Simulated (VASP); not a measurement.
# TaN: single point with PBE

TaN, a wire with vacuum:

```xyz
28
Lattice="14.4000 0.0000 0.0000 0.0000 15.5000 0.0000 0.0000 0.0000 8.7673" Properties=species:S:1:pos:R:3 pbc="T T T"
Ta    8.4353    7.7500    1.3519
Ta    6.3657    4.9636    4.7122
Ta    6.3657   10.5364    4.7122
Ta    4.9639    7.7500    7.2770
Ta    8.0343    4.9636    1.1327
Ta    8.0343   10.5364    1.1327
Ta    5.9647    7.7500    4.4930
Ta    9.4361    7.7500    7.3352
Ta    5.8323    6.4194    1.6928
Ta    8.5677    6.4194    4.1521
Ta    7.2000    9.3988    7.3061
Ta    5.8323    9.0806    1.6928
Ta    8.5677    9.0806    4.1521
Ta    7.2000    6.1012    7.3061
N     4.8048    7.7500    0.4246
N     9.5214    7.7500    2.9063
N     7.9463    4.9843    5.7935
N     7.9463   10.5157    5.7935
N     6.4537    4.9843    0.0513
N     6.4537   10.5157    8.8186
N     4.8786    7.7500    2.9386
N     9.5952    7.7500    5.4202
N     9.0149    9.2301    8.6616
N     7.2000    4.9171    2.9224
N     5.3851    9.2301    5.9506
N     9.0149    6.2699    8.6616
N     7.2000   10.5829    2.9224
N     5.3851    6.2699    5.9506
```

```json
{"Program": "VASP 6.6.1", "Task": "single point", "Functional": "PBE", "Potentials or basis": "VASP PAW PBE potentials, release 64 (Ta_pv, N)", "Cutoff": "520 eV", "k mesh": "1 × 1 × 7", "Occupations": "gaussian, width 0.05 eV", "Spin": "no spin polarisation"}
```

* Largest force: 0.126 eV/Å
* Band gap on the k mesh: 0.34 eV

Forces in eV/Å, atoms in the order of the input:
```
Ta  -0.090  0.000 -0.070
Ta  -0.108 -0.048 -0.027
Ta  -0.108  0.048 -0.027
Ta  -0.027  0.000 -0.037
Ta   0.108 -0.048  0.027
Ta   0.108  0.048  0.027
Ta   0.090  0.000  0.070
Ta   0.027  0.000  0.037
Ta   0.009 -0.029 -0.002
Ta  -0.009 -0.029  0.002
Ta   0.000 -0.049  0.000
Ta   0.009  0.029 -0.002
Ta  -0.009  0.029  0.002
Ta   0.000  0.049  0.000
N   -0.030  0.000  0.060
N    0.118  0.000  0.044
N    0.103 -0.040  0.039
N    0.103  0.040  0.039
N   -0.103 -0.040 -0.039
N   -0.103  0.040 -0.039
N   -0.118  0.000 -0.044
N    0.030  0.000 -0.060
N    0.029  0.022 -0.003
N    0.000 -0.015  0.000
N   -0.029  0.022  0.003
N    0.029 -0.022 -0.003
N    0.000  0.015  0.000
N   -0.029 -0.022  0.003
```

Levels at points of the mesh, in eV from the valence-band top:
```csv
k point,band 110,band 111,band 112,band 113,band 114,band 115
"(0.00, 0.00, 0.00)",-0.33,-0.21,-0.15,0.64,0.83,0.87
```

Wall time 16 min on 4 MPI ranks on Oxide Virtual Turin-like Processor, on a shared host, peak memory 1.1 GiB a rank.

Caveat: spin-orbit coupling is left out, which moves the levels of the heavy elements.
